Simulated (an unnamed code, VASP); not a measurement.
# WS2: VASP beside the unnamed code

INCAR

```
PREC = Accurate
ENCUT = 400
EDIFF = 1E-6
ISMEAR = 0
SIGMA = 0.04
LREAL = F
LASPH = T
NELM = 120
ALGO = Normal
ISIF = 2
LWAVE = F
LCHARG = T
LDIPOL = T
IDIPOL = 3
DIPOL = 0.5 0.5 0.653
LELF = T
LVHAR = T
LVACPOTAV = T
NBANDS = 20
GGA_COMPAT = F
NELMDL = -8
```

File KPOINTS:

```
regular mesh
0
Gamma
  12 12 1
```

File POSCAR:

```
WS2
1.0
    3.1258061386      0.0000000000      0.0000000000
   -1.5629030693      2.7070275233      0.0000000000
    0.0000000000      0.0000000000     24.8530832871
S W
2 1
Direct
    0.3333333333      0.6666666667      0.5891217848
    0.3333333333      0.6666666667      0.7161202705
    1.0000000000      0.0000000000      0.6533767528
```

Input for the unnamed code:

```yaml
crystal:
  lattice:
    - [3.1258061386, 0.0, 0.0]
    - [-1.5629030693, 2.7070275233, 0.0]
    - [0.0, 0.0, 24.8530832871]
  atoms:
    - { symbol: S, position: [0.3333333333, 0.6666666667, 0.5891217848] }
    - { symbol: W, position: [1.0, 0.0, 0.6533767528] }
    - { symbol: S, position: [0.3333333333, 0.6666666667, 0.7161202705] }
basis:
  ecutwfc: 420
kpoints:
  mp_grid: { grid: [12, 12, 1] }
hamiltonian:
  xc: lda
  pseudopotentials: { kind: paw, paw: { folder: soft_1 } }
scf:
  occupations: { method: gaussian, width: 0.04 }
  n_extra_bands: 7
  max_iter: 160
output:
  forces: true
  eigenvalues: true
efield:
  axis: 3
  dipole_correction: true
```

Alike in both runs: task single point; functional LDA; k mesh 12 × 12 × 1; occupations gaussian, width 0.04 eV; no spin polarisation.

```csv
,VASP,unnamed code
version,VASP 6.6.1,unnamed code
potentials or method,"VASP PAW LDA potentials, release 64 (S, W_sv), cutoff 400 eV","scalar-relativistic, plane waves, PAW"
valence electrons in the cell,26,26
```

The unnamed code gave:

| Property | Result |
| --- | --- |
| gap on the k mesh at the Fermi level (eV) | 1.95 |
| least direct gap on the mesh (eV) | 2.03 |
| rms of the force components (eV/Å) | 0.303 |

Question: Which values does VASP return?

Answer: gap on the k mesh at the Fermi level (eV): 1.95; least direct gap on the mesh (eV): 2.04; rms of the force components (eV/Å): 0.292.

LDA's correlation is that of Perdew and Zunger in VASP and of Perdew and Wang (1992) in the unnamed code.

Spin-orbit coupling is off throughout.

Time and hardware:

- unnamed code: 6.3 s of wall time on 2 threads of an Intel Xeon Platinum 8259CL (Skylake/Cascade Lake), started by `dft run input.yaml --threads 2 --pin off --max-ram 5120MiB --backend cpu --events-out ev --progress --plain --runs-dir out`.

Each time is that of a single run on a host shared with other jobs, which can slow it. A run may also have computed things that aren't shown. The unnamed code was a development build.
